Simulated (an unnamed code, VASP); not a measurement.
**One calculation of BaTiO3, two programs**

INCAR

```
PREC = Accurate
ENCUT = 520
EDIFF = 1E-7
ISMEAR = -1
SIGMA = 0.05
LREAL = False
LASPH = True
NELM = 80
ALGO = Normal
ISIF = 2
LWAVE = False
LCHARG = False
GGA = PS
NBANDS = 28
```

KPOINTS

```
Automatic mesh
0
Gamma
  8 8 8
```

POSCAR

```
BaTiO3
1.0
    3.9841000000      0.0000000000      0.0000000000
    0.0000000000      2.8370500000      2.7604260000
    0.0000000000     -2.8370500000      2.7604260000
Ba Ti O
1 1 3
Direct
    0.0000000000      0.0000000000      0.0000000000
    0.5000000000      0.5079000000      0.5079000000
    0.0000000000      0.4921000000      0.4921000000
    0.5000000000      0.5025100000      0.9937100000
    0.5000000000      0.9937100000      0.5025100000
```

Input for the unnamed code:

```yaml
crystal:
  lattice:
    - [3.9841, 0.0, 0.0]
    - [0.0, 2.83705, 2.760426]
    - [0.0, -2.83705, 2.760426]
  atoms:
    - { symbol: Ba, position: [0.0, 0.0, 0.0] }
    - { symbol: Ti, position: [0.5, 0.5079, 0.5079] }
    - { symbol: O, position: [0.0, 0.4921, 0.4921] }
    - { symbol: O, position: [0.5, 0.50251, 0.99371] }
    - { symbol: O, position: [0.5, 0.99371, 0.50251] }
kpoints:
  mp_grid: { grid: [8, 8, 8] }
  band_path:
    path:
      - [0.0, 0.0, 0.0]
      - [0.0, 0.5, -0.5]
      - [0.0, 0.5133218055, -0.4866781945]
      - [0.0, 0.4866781945, 0.4866781945]
      - [0.0, 0.0, 0.0]
      - [0.5, 0.0, 0.0]
      - [0.5, 0.4866781945, 0.4866781945]
      - [0.5, 0.5133218055, -0.4866781945]
      - [0.5, 0.5, -0.5]
    npoints: 5
scf:
  occupations: { method: fermi_dirac, width: 0.05 }
hamiltonian:
  xc: pbesol
  pseudopotentials: { kind: all_electron, lapw: { basis_error: 0.001 } }
output:
  forces: true
  stress: true
  eigenvalues: true
```

Change from the starting cell: zz strain of -3 %.

Alike in both runs: task single point; functional PBEsol; k mesh 8 × 8 × 8; occupations fermi-dirac, width 0.05 eV; no spin polarisation.

```csv
,VASP,unnamed code
version,VASP 6.6.1,unnamed code
potentials or method,"VASP PAW PBE potentials, release 64 (Ba_sv, Ti_sv, O), cutoff 520 eV","all-electron LAPW, scalar-relativistic"
```

```csv
,VASP,unnamed code,unnamed code less VASP
gap on the k mesh at the Fermi level (eV),1.83,1.89,+0.062
pressure (GPa),3.0,0.9,-2.02
"traceless stress, the component that is largest in VASP (GPa)",4.29,4.13,-0.157
rms of the force components (eV/Å),0.060,0.061,+0.0005
```

VASP's potentials were made for PBE, not for PBEsol. Atom by atom the forces differ by 0.011 eV/Å (rms over components). The unnamed code ran all-electron here, and VASP with PAW potentials.

Neither program's run includes spin-orbit coupling.

Run times:

|  | unnamed code | VASP |
| --- | --- | --- |
| wall time | 84 s | not given |
| run on | 2 threads | 1 core |
| processor | Intel Xeon 6975P-C (Granite Rapids) | Intel Xeon Platinum 8259CL (Skylake/Cascade Lake) |
| launch command | `dft run input.yaml --threads 2 --pin off --max-ram 8192MiB --backend cpu --events-out ev --progress --plain --runs-dir out` | `mpirun -np 1 vasp_std > vasp.out` |

Each time is that of a single run on a shared host, so it is rough. A time includes anything else that the run computed. The unnamed code was a development build. These times show the scale of the cost.
